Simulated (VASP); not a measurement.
# CO2 (Pa-3) in VASP: electric field gradients with PBE

Aim: the electric field gradients of CO2 with PBE.

Everything below comes from runs of VASP 6.6.1. Logs are shortened: lines on timing, memory, paths and dates and some standing lists are left out, and cuts for length are marked.

## 1. The cell of the first run

The structure is cubic, space group Pa-3 (No. 205). The conventional cell has a = 5.494 Å, b = 5.494 Å, c = 5.494 Å, α = 90.00°, β = 90.00°, γ = 90.00°. Within 1.6 Å of C (site symmetry -3) lie 2 O at 1.17 Å. O (site symmetry 3) has 1 C at 1.17 Å within 1.6 Å.

## 2. Electric field gradients, PBE

File INCAR:

```
PREC = Accurate ; ENCUT = 1000
EDIFF = 1E-8 ; ISMEAR = -1
SIGMA = 0.02 ; LREAL = F
LASPH = T ; NELM = 120
ALGO = Normal ; ISIF = 2
LWAVE = F ; LCHARG = F
GGA = PE ; LEFG = T
NBANDS = 44 ; GGA_COMPAT = F
```

File KPOINTS:

```
Automatic mesh
0
Gamma
  5 5 5
```

File POSCAR:

```
CO2
1.0
    5.4942000000      0.0000000000      0.0000000000
    0.0000000000      5.4942000000      0.0000000000
    0.0000000000      0.0000000000      5.4942000000
C O
4 8
Direct
    0.0000000000      0.0000000000      0.0000000000
    0.5000000000      0.0000000000      0.5000000000
    0.5000000000      0.5000000000      0.0000000000
    0.0000000000      0.5000000000      0.5000000000
    0.1227033770      0.1227033770      0.1227033770
    0.3772966230      0.8772966230      0.6227033770
    0.6227033770      0.3772966230      0.8772966230
    0.8772966230      0.6227033770      0.3772966230
    0.8772966230      0.8772966230      0.8772966230
    0.6227033770      0.1227033770      0.3772966230
    0.3772966230      0.6227033770      0.1227033770
    0.1227033770      0.3772966230      0.6227033770
```

Potentials or basis: VASP PAW PBE potentials, release 64 (C_h, O_h).

Run with:

```sh
$ cat potpaw_PBE.64/C_h/POTCAR potpaw_PBE.64/O_h/POTCAR > POTCAR
$ mpirun -np 1 vasp_std > vasp.out
```

OUTCAR:

```text
PREC = Accurate
   ENCUT = 1000
   EDIFF = 1E-8
   ISMEAR = -1
   LREAL = F
   LASPH = T
   NELM = 120
   ISIF = 2
   GGA = PE

 ion  position               nearest neighbor table
   1  0.000  0.000  0.000-   5 1.17   9 1.17
   2  0.500  0.000  0.500-   6 1.17  10 1.17
   3  0.500  0.500  0.000-   7 1.17  11 1.17
   4  0.000  0.500  0.500-   8 1.17  12 1.17
   5  0.123  0.123  0.123-   1 1.17
   6  0.377  0.877  0.623-   2 1.17
   7  0.623  0.377  0.877-   3 1.17
   8  0.877  0.623  0.377-   4 1.17
   9  0.877  0.877  0.877-   1 1.17
  10  0.623  0.123  0.377-   2 1.17
  11  0.377  0.623  0.123-   3 1.17
  12  0.123  0.377  0.623-   4 1.17

  LATTYP: Found a simple cubic cell.
 ALAT       =     5.4942000000

  Lattice vectors:

 A1 = (   5.4942000000,   0.0000000000,   0.0000000000)
 A2 = (   0.0000000000,   5.4942000000,   0.0000000000)
 A3 = (   0.0000000000,   0.0000000000,   5.4942000000)

Analysis of symmetry for initial positions (statically):
=====================================================================
 Subroutine PRICEL returns:
 Original cell was already a primitive cell.

 Routine SETGRP: Setting up the symmetry group for a
 simple cubic supercell.

 Subroutine GETGRP returns: Found 24 space group operations
 (whereof  6 operations were pure point group operations)
 out of a pool of 48 trial point group operations.

The static configuration has the point symmetry S_6 .
 The point group associated with its full space group is T_h .

Analysis of symmetry for dynamics (positions and initial velocities):
=====================================================================
 Subroutine PRICEL returns:
 Original cell was already a primitive cell.

 Routine SETGRP: Setting up the symmetry group for a
 simple cubic supercell.

 Subroutine GETGRP returns: Found 24 space group operations
 (whereof  6 operations were pure point group operations)
 out of a pool of 48 trial point group operations.

The dynamic configuration has the point symmetry S_6 .
 The point group associated with its full space group is T_h .

 Subroutine INISYM returns: Found 24 space group operations
 (whereof  6 operations are pure point group operations),
 and found     1 'primitive' translations

----------------------------------------------------------------------------------------

                                     Primitive cell

  volume of cell :     165.8492

  direct lattice vectors                    reciprocal lattice vectors
     5.494200000  0.000000000  0.000000000     0.182010120  0.000000000  0.000000000
     0.000000000  5.494200000  0.000000000     0.000000000  0.182010120  0.000000000
     0.000000000  0.000000000  5.494200000     0.000000000  0.000000000  0.182010120

  length of vectors
     5.494200000  5.494200000  5.494200000     0.182010120  0.182010120  0.182010120

  position of ions in fractional coordinates (direct lattice)
     0.000000000  0.000000000  0.000000000
     0.500000000  0.000000000  0.500000000
     0.500000000  0.500000000  0.000000000
     0.000000000  0.500000000  0.500000000
     0.122703377  0.122703377  0.122703377
     0.377296623  0.877296623  0.622703377
     0.622703377  0.377296623  0.877296623
     0.877296623  0.622703377  0.377296623
     0.877296623  0.877296623  0.877296623
     0.622703377  0.122703377  0.377296623
     0.377296623  0.622703377  0.122703377
     0.122703377  0.377296623  0.622703377

  ion indices of the primitive-cell ions
   primitive index   ion index
                 1           1
                 2           2
                 3           3
                 4           4
                 5           5
                 6           6
[... 81 lines left out ...]
   IALGO  =     38    algorithm
   IMIX   =      4    mixing-type and parameters
     AMIX     =   0.40;   BMIX     =  1.00
     AMIX_MAG =   1.60;   BMIX_MAG =  1.00
  volume/ion in A,a.u.               =      13.82        93.27
  Fermi-wavevector in a.u.,A,eV,Ry     =   1.191874  2.252315 19.327943  1.420564
  Thomas-Fermi vector in A             =   2.327925
   LORBIT       =      0    0 simple, 1 ext, 2 COOP (PROOUT), +10 PAW based schemes
   GGA     = PE    functional components
   LHFCALC =     F    Hartree Fock is set to
   AEXX    =    0.0000 exact exchange contribution
   IVDW    =     0    specifies the selected vdW correction
   LEPSILON=     F    determine dielectric tensor
   LRPA    =     F    only Hartree local field effects (RPA)
 non-spin polarized calculation
  energy-cutoff  :     1000.00
  volume of cell :      165.85
 maximum number of plane-waves:     11918
 NGX is ok and might be reduce to    60

 number of electron      64.0000002 magnetization

 Free energy of the ion-electron system (eV)
  ---------------------------------------------------
  ext. energy  EPLUGINS =         0.00000000
  ---------------------------------------------------
  free energy    TOTEN  =       -93.06422523 eV

  energy without entropy =      -93.06422523  energy(sigma->0) =      -93.06422523

 E-fermi :  -2.2276     XC(G=0):  -8.1844

 val. band max:       -2.7035522971   @ k =   0.0000   0.0000   0.0000
 cond. band min:       4.1633401213   @ k =   0.0000   0.0000   0.0000
 fundamental gap:      6.8668924184
 Fermi energy:        -2.2276416846

 k-point     1 :       0.0000    0.0000    0.0000
  band No.  band energies     occupation
      1     -23.3096      2.00000
      2     -23.0423      2.00000
      3     -23.0423      2.00000
      4     -23.0423      2.00000
      5     -22.1348      2.00000
      6     -22.1348      2.00000
[... 506 lines left out ...]
     43       7.3161      0.00000
     44       7.3161      0.00000

------------------------ aborting loop because EDIFF is reached ----------------------------------------

  FORCE on cell =-STRESS in cart. coord.  units (eV):
  Direction    XX          YY          ZZ          XY          YZ          ZX
  --------------------------------------------------------------------------------------
  -------------------------------------------------------------------------------------
  Total        2.3302243      2.3302243      2.3302243      0.0000000     -0.0000000      0.0000000
  in kB       22.5110065     22.5110065     22.5110065      0.0000000     -0.0000000      0.0000000
  external PRESSURE =      22.5110065 kB  Pullay stress =       0.0000000 kB

 VOLUME and BASIS-vectors are now :
 -----------------------------------------------------------------------------
  energy-cutoff  :     1000.00
  volume of cell :      165.85
      direct lattice vectors                 reciprocal lattice vectors
     5.494200000  0.000000000  0.000000000     0.182010120  0.000000000  0.000000000
     0.000000000  5.494200000  0.000000000     0.000000000  0.182010120  0.000000000
     0.000000000  0.000000000  5.494200000     0.000000000  0.000000000  0.182010120

 POSITION                                       TOTAL-FORCE (eV/Angst)
 -----------------------------------------------------------------------------------
      0.00000      0.00000      0.00000         0.000000      0.000000     -0.000000
      2.74710      0.00000      2.74710         0.000000      0.000000     -0.000000
      2.74710      2.74710      0.00000         0.000000      0.000000     -0.000000
      0.00000      2.74710      2.74710         0.000000      0.000000     -0.000000
      0.67416      0.67416      0.67416         0.012213      0.012213      0.012213
      2.07294      4.82004      3.42126        -0.012213     -0.012213      0.012213
      3.42126      2.07294      4.82004         0.012213     -0.012213     -0.012213
      4.82004      3.42126      2.07294        -0.012213      0.012213     -0.012213
      4.82004      4.82004      4.82004        -0.012213     -0.012213     -0.012213
      3.42126      0.67416      2.07294         0.012213      0.012213     -0.012213
      2.07294      3.42126      0.67416        -0.012213      0.012213      0.012213
      0.67416      2.07294      3.42126         0.012213     -0.012213      0.012213
 -----------------------------------------------------------------------------------
    total drift:                                0.000000      0.000000     -0.000000

  FREE ENERGIE OF THE ION-ELECTRON SYSTEM (eV)
  ---------------------------------------------------
  free  energy   TOTEN  =       -93.0642252315 eV

  energy  without entropy=      -93.0642252315  energy(sigma->0) =      -93.06422523

 Electric field gradients (V/A^2)
---------------------------------------------------------------------
 ion       V_xx      V_yy      V_zz      V_xy      V_xz      V_yz
---------------------------------------------------------------------
   1       0.000     0.000     0.000   -25.590   -25.590   -25.590
   2       0.000     0.000     0.000   -25.590    25.590    25.590
   3       0.000     0.000    -0.000    25.590    25.590   -25.590
   4      -0.000     0.000     0.000    25.590   -25.590    25.590
   5      -0.000    -0.000     0.000    33.559    33.559    33.559
   6      -0.000    -0.000     0.000    33.559   -33.559   -33.559
   7      -0.000    -0.000     0.000   -33.559   -33.559    33.559
   8      -0.000    -0.000     0.000   -33.559    33.559   -33.559
   9      -0.000    -0.000     0.000    33.559    33.559    33.559
  10      -0.000    -0.000     0.000    33.559   -33.559   -33.559
  11      -0.000    -0.000     0.000   -33.559   -33.559    33.559
  12      -0.000    -0.000     0.000   -33.559    33.559   -33.559
---------------------------------------------------------------------

 Electric field gradients after diagonalization (V/A^2)
 (convention: |V_zz| > |V_xx| > |V_yy|)
----------------------------------------------------------------------
 ion       V_xx      V_yy      V_zz     asymmetry (V_yy - V_xx)/ V_zz
----------------------------------------------------------------------
   1      25.590    25.590   -51.180       0.000
   2      25.590    25.590   -51.180       0.000
   3      25.590    25.590   -51.180       0.000
   4      25.590    25.590   -51.180       0.000
   5     -33.559   -33.559    67.119       0.000
   6     -33.559   -33.559    67.119       0.000
   7     -33.559   -33.559    67.119       0.000
   8     -33.559   -33.559    67.119       0.000
   9     -33.559   -33.559    67.119       0.000
  10     -33.559   -33.559    67.119       0.000
  11     -33.559   -33.559    67.119       0.000
  12     -33.559   -33.559    67.119       0.000
----------------------------------------------------------------------

           NMR quadrupolar parameters

 Cq : quadrupolar parameter    Cq=e*Q*V_zz/h
 eta: asymmetry parameters     (V_yy - V_xx)/ V_zz
 Q  : nuclear electric quadrupole moment in mb (millibarn)
----------------------------------------------------------------------
 ion       Cq(MHz)       eta       Q (mb)
----------------------------------------------------------------------
   1      -0.124       0.000       1.000
   2      -0.124       0.000       1.000
   3      -0.124       0.000       1.000
   4      -0.124       0.000       1.000
   5       0.162       0.000       1.000
   6       0.162       0.000       1.000
   7       0.162       0.000       1.000
   8       0.162       0.000       1.000
   9       0.162       0.000       1.000
  10       0.162       0.000       1.000
  11       0.162       0.000       1.000
  12       0.162       0.000       1.000
----------------------------------------------------------------------
```

Wall time 3.6 min (1 thread of AMD EPYC 7R13 (Zen 3), shared host); peak memory 0.54 GiB.

Results:

```
Free energy                             : -93.0642 eV
Pressure                                : 2.3 GPa
Largest force                           : 0.021 eV/Å
Band gap on the k mesh                  : 6.87 eV
Largest electric field gradient by atom : C -51.2; O +67.1 V/Å²
```

Forces in eV/Å, atoms in the order of the input:
```
C    0.000  0.000  0.000
C    0.000  0.000  0.000
C    0.000  0.000  0.000
C    0.000  0.000  0.000
O    0.012  0.012  0.012
O   -0.012 -0.012  0.012
O    0.012 -0.012 -0.012
O   -0.012  0.012 -0.012
O   -0.012 -0.012 -0.012
O    0.012  0.012 -0.012
O   -0.012  0.012  0.012
O    0.012 -0.012  0.012
```

Electric field gradients, principal values (V/Å²):
| atom | least | middle | greatest (by size) |
| --- | --- | --- | --- |
| 1 C | 25.590 | 25.590 | -51.180 |
| 2 C | 25.590 | 25.590 | -51.180 |
| 3 C | 25.590 | 25.590 | -51.180 |
| 4 C | 25.590 | 25.590 | -51.180 |
| 5 O | -33.559 | -33.559 | 67.119 |
| 6 O | -33.559 | -33.559 | 67.119 |
| 7 O | -33.559 | -33.559 | 67.119 |
| 8 O | -33.559 | -33.559 | 67.119 |
| 9 O | -33.559 | -33.559 | 67.119 |
| 10 O | -33.559 | -33.559 | 67.119 |
| 11 O | -33.559 | -33.559 | 67.119 |
| 12 O | -33.559 | -33.559 | 67.119 |

Caveat: this functional lacks dispersion, which holds the molecules together, so the pressure and a relaxed volume are unreliable; without QUAD_EFG the Cq values of the log hold for a quadrupole moment of 1 mb, not for the nuclei; an odd mesh through Γ misses points on the zone boundary, where band edges can lie.
